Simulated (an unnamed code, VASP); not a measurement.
**HfNb2Si2O2 in VASP and in the unnamed code**

```
Hf Nb Si O
1.0
    -2.65993    2.65993    4.39073
     2.65993   -2.65993    4.39073
     2.65993    2.65993   -4.39073
Hf Nb Si O
1 2 2 2
Direct
  0.00000 0.00000 0.00000
  0.75000 0.25000 0.50000
  0.25000 0.75000 0.50000
  0.59602 0.59602 0.00000
  0.40398 0.40398 0.00000
  0.71877 0.71877 0.00000
  0.28123 0.28123 0.00000
```

Alike in both runs: task single point; functional PBE; k mesh 4 × 4 × 4; occupations gaussian, width 0.1 eV; collinear spin.

|  | VASP | unnamed code |
| --- | --- | --- |
| version | VASP 6.6.1 | unnamed code |
| potentials or method | VASP PAW PBE potentials, release 64 (Hf_pv, Nb_sv, Si, O) | scalar-relativistic, plane waves, PAW |
| plane-wave cutoff (eV) | 520 | 420 |
| valence electrons in the cell | 56 | 72 |

VASP gave:

| Quantity | Value |
| --- | --- |
| gap on the k mesh at the Fermi level (eV) | none |
| rms of the force components (eV/Å) | 33.543 |
| net moment per atom (μB) | 0.04 |
| size of the moment on the site where the two differ most (μB) | 0.10 |

Which values does the unnamed code return?

gap on the k mesh at the Fermi level (eV): none; rms of the force components (eV/Å): 37.922; net moment per atom (μB): 0.13; size of the moment on the site where the two differ most (μB): 0.28.

Site moments also hang on the region over which each program counts them. Atom by atom the forces differ by 4.432 eV/Å (rms over components). A gap of «none» marks a metal or a gap that the smearing closes. With one functional, cell and mesh, what is left measures potentials, basis and numerics. VASP's potentials hold 56 valence electrons a cell and the unnamed code's 72, so a difference there can come from the potentials and not from the codes. The unnamed code's warnings: no starting moments.

The k mesh is coarse, so the values compare programs but aren't converged. Spin-orbit coupling is off throughout.

Run times:

- unnamed code: 57 s of wall time on 1 thread of an Intel Xeon at 2.5 GHz (Skylake/Cascade Lake), started by `dft run input.yaml --threads 1 --pin off --max-ram 2560MiB --backend cpu --events-out ev --progress --plain --runs-dir out`.

Each time is that of a single run on a shared host, so it is rough. A run may also have computed things that aren't shown. The unnamed code was a development build. These times show the scale of the cost.
